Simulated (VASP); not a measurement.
# BAs: single point with PBE

BAs:

```xyz
2
Lattice="0.0000 2.3919 2.3919 2.3919 0.0000 2.3919 2.3919 2.3919 0.0000" Properties=species:S:1:pos:R:3 pbc="T T T"
B     0.0000    0.0000    0.0000
As    1.1959    1.1959    1.1959
```

| Property | Result |
| --- | --- |
| Program | VASP 6.6.1 |
| Task | single point |
| Functional | PBE |
| Potentials or basis | VASP PAW PBE potentials, release 64 (B, As) |
| Cutoff | 500 eV |
| k mesh | 6 × 6 × 6 |
| Occupations | gaussian, width 0.01 eV |
| Spin | no spin polarisation |
| Dipole correction | no |
| Further INCAR settings | ALGO = Normal; EDIFF = 1e-06; NBANDS = 11 |

The pressure is 2.9 GPa. The band gap on the k mesh is 1.28 eV, indirect (least direct gap 3.27 eV).

Levels at points of the mesh, in eV from the valence-band top:
```
           k point  band 1  band 2  band 3  band 4  band 5  band 6  band 7  band 8
(0.00, 0.00, 0.00)  -15.36    0.00    0.00    0.00    3.27    3.27    3.27    4.63
(0.50, 0.00, 0.00)  -12.51   -8.76   -1.82   -1.82    2.67    4.77    4.77    8.86
(0.50, 0.50, 0.00)  -11.20   -8.51   -4.06   -4.06    1.43    1.44   11.33   11.33
```

Run time: 5.3 s on 1 thread of Intel(R) Xeon(R) Platinum 8375C CPU @ 2.90GHz (Ice Lake), on a shared host, peak memory 0.15 GiB.

A k mesh can miss the band edges.
